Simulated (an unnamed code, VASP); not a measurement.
## Two plane-wave programs on Hg

```
CELL_PARAMETERS angstrom
1.74632 1.00824 2.14788
-1.74632 1.00824 2.14788
0.00000 -2.01648 2.14788
ATOMIC_POSITIONS crystal
Hg 0.00000 0.00000 0.00000
```

Alike in both runs: task single point; functional LDA; k mesh 3 × 3 × 3; occupations fermi-dirac, width 0.1 eV; no spin polarisation.

|  | VASP | unnamed code |
| --- | --- | --- |
| version | VASP 6.6.1 | unnamed code |
| potentials or method | VASP PAW LDA potentials, release 64 (Hg_sv_GW) | plane waves (420 eV) with PAW, scalar-relativistic |
| plane-wave cutoff (eV) | 500 | 420 |
| valence electrons in the cell | 20 | 20 |

```tsv
	VASP	unnamed code	unnamed code less VASP
pressure (GPa)	-2.5	-1.5	+1.06
traceless stress, the component that is largest in VASP (GPa)	-11.17	-11.17	+0.002
```

The unnamed code warns that its potentials were made for another functional, while VASP's fit it. LDA's correlation is that of Perdew and Zunger in VASP and of Perdew and Wang (1992) in the unnamed code.

The k mesh is coarse, so the values compare programs but aren't converged. Neither program's run includes spin-orbit coupling.

Cost of the runs:

|  | VASP | unnamed code |
| --- | --- | --- |
| wall time | not given | 0.27 s |
| run on | 1 core | 2 threads |
| processor | Intel Xeon Platinum 8488C (Sapphire Rapids) | Arm Neoverse V2 |
| launch command | `mpirun -np 1 vasp_std > vasp.out` | `dft run input.yaml --threads 2 --pin off --max-ram 5120MiB --backend cpu --events-out ev --progress --plain --runs-dir out` |

Each run was timed once on a shared host, so it is rough. A run may also have computed things that aren't shown. The unnamed code was a development build. These times show the scale of the cost.
